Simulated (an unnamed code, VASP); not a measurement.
## One calculation of ZnS, two programs

```xyz
8
Lattice="3.8076 0.0000 0.0000 -1.9038 3.2975 0.0000 0.0000 0.0000 12.4658" Properties=species:S:1:pos:R:3 pbc="T T T"
Zn    0.0000    0.0000    0.0013
Zn    0.0000    2.1983    3.1173
Zn    0.0000    0.0000    6.2342
Zn    1.9038    1.0992    9.3502
S     0.0000    0.0000    2.3341
S     0.0000    2.1983    5.4549
S     0.0000    0.0000    8.5670
S     1.9038    1.0992   11.6878
```

Alike in both runs: task single point; functional HSE06; k mesh 6 × 6 × 2; no spin polarisation.

```csv
,VASP,unnamed code
version,VASP 6.6.1,unnamed code
potentials or method,"VASP PAW PBE potentials, release 64 (Zn, S)","plane waves, PAW"
plane-wave cutoff (eV),520,420
occupations,"gaussian, width 0.01 eV",fixed
valence electrons in the cell,72,72
```

The unnamed code gave:

| Property | Result |
| --- | --- |
| gap on the k mesh at the Fermi level (eV) | 3.41 |
| pressure (GPa) | 1.6 |
| traceless stress, the component that is largest in VASP (GPa) | -0.06 |

What did VASP give for the same quantities?

gap on the k mesh at the Fermi level (eV): 3.40; pressure (GPa): 1.6; traceless stress, the component that is largest in VASP (GPa): -0.06.

The unnamed code's warnings: stress exchange threshold loose, stress scf threshold loose.

How long it took:

- unnamed code: 76 s of wall time on 4 threads of an Intel Xeon 6975P-C (Granite Rapids), started by `dft run input.yaml --threads 4 --pin off --max-ram 5529MiB --backend cpu --events-out ev --progress --plain --runs-dir out`.

Each time is that of a single run on a shared host, so it is rough. A time includes anything else that the run computed. The unnamed code was a development build.
